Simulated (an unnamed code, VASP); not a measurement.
One calculation of SnP4, two programs

```xyz
5
Lattice="4.9615 0.0000 0.0000 0.0000 4.9615 0.0000 0.0000 0.0000 4.9615" Properties=species:S:1:pos:R:3 pbc="T T T"
Sn    2.4808    2.4808    2.4808
P     0.0000    2.4808    2.4808
P     2.4808    0.0000    2.4808
P     2.4808    2.4808    0.0000
P     0.0000    0.0000    0.0000
```

Alike in both runs: task relaxation of cell and atoms; functional PBE; k mesh 8 × 8 × 8; occupations gaussian, width 0.1 eV; no spin polarisation.

```csv
,VASP,unnamed code
version,VASP 6.6.1,unnamed code
potentials or method,"VASP PAW PBE potentials, release 64 (Sn_d, P)","scalar-relativistic, plane waves, PAW"
plane-wave cutoff (eV),600,420
valence electrons in the cell,34,34
```

```tsv
	VASP	unnamed code	unnamed code less VASP
gap on the k mesh at the Fermi level, each at its own relaxed structure (eV)	none	none	-
relaxed volume (Å³/atom)	24.67	24.67	+0.004
relaxed length of the cell vector where the two differ most in proportion (Å)	4.978	4.978	+0.0002
```

A gap of «none» marks a metal or a gap that the smearing closes.

Time and hardware:

- unnamed code: 48 s of wall time on 1 thread of an Intel Xeon at 2.5 GHz (Skylake/Cascade Lake), started by `dft run input.yaml --threads 1 --pin off --max-ram 2560MiB --backend cpu --events-out ev --progress --plain --runs-dir out`.

Each run was timed once on a host shared with other jobs, which can slow it. The unnamed code's time covers its whole relaxation, of 3 steps. The unnamed code was a development build. These times show the scale of the cost.
